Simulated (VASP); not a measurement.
# C: single point with r2SCAN+D3(BJ)

The system is C, a slab with vacuum.

```
C
1.0
     2.39322    0.00000    0.00000
    -1.19661    2.07259    0.00000
     0.00000    0.00000   23.51487
C
4
Direct
  0.00000 0.00000 0.57047
  0.00000 0.00000 0.42953
  0.33333 0.66667 0.42952
  0.66667 0.33333 0.57047
```

* Program: VASP 6.6.1
* Task: single point
* Functional: r2SCAN
* Dispersion: D3(BJ)
* Potentials or basis: VASP PAW PBE potentials, release 64 (C)
* Cutoff: 660 eV
* k mesh: 11 × 11 × 1
* Occupations: fermi-dirac, width 0.1 eV
* Spin: no spin polarisation

```yaml
Largest_force: 0.013 eV/Å
Dispersion_energy_per_atom: -0.052 eV
```

Forces in eV/Å, atoms in the order of the input:
```
C    0.000  0.000  0.013
C    0.000  0.000 -0.013
C    0.000  0.000 -0.012
C    0.000  0.000  0.012
```

It took 4.7 min on 1 thread of Intel Xeon 8481C, with other jobs on the host, peak memory 0.3 GiB.

Caveat: there is no dipole correction, which matters where the two faces differ; the PAW data sets were made with another functional, which shifts forces and pressure a little.
